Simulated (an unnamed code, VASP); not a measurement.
# One calculation of La3In, two programs

```
La In
1.0
     5.08540   -0.02543   -0.02543
    -0.02543    5.08540   -0.02543
    -0.02543   -0.02543    5.08540
La In
3 1
Direct
  0.00000 0.50000 0.50000
  0.50000 0.00000 0.50000
  0.50000 0.50000 0.00000
  0.00000 0.00000 0.00000
```

Change from the starting cell: equal xy, yz and zx shear strains of -1 %, crystal datasets.

Alike in both runs: task electric field gradients; functional PBEsol; k mesh 7 × 7 × 7; occupations fermi-dirac, width 0.05 eV; no spin polarisation.

|  | VASP | unnamed code |
| --- | --- | --- |
| version | VASP 6.6.1 | unnamed code |
| potentials or method | VASP PAW PBE potentials, release 64 (La, In_d), cutoff 520 eV | all-electron PAW with datasets made for the crystal, scalar-relativistic |

```csv
,VASP,unnamed code,unnamed code less VASP
pressure (GPa),-2.6,-2.6,+0.03
"traceless stress, the component that is largest in VASP (GPa)",0.21,0.20,0.000
size of Vzz on the site where it differs most (V/Å²),132.4,127.9,-4.48
```

VASP's potentials were made for PBE, not for PBEsol. The unnamed code ran all-electron here, and VASP with PAW potentials.

Neither program's run includes spin-orbit coupling.

Time and hardware:

- unnamed code: 18 s of wall time on 1 thread of an AMD EPYC 9R45 (Zen 5), started by `dft run input.yaml --threads 1 --pin off --max-ram 4096MiB --backend cpu --events-out ev --progress --plain --runs-dir out`.

Each time is that of a single run on a shared host, so it is rough. A run may also have computed things that aren't shown. The unnamed code was a development build. These times show the scale of the cost.
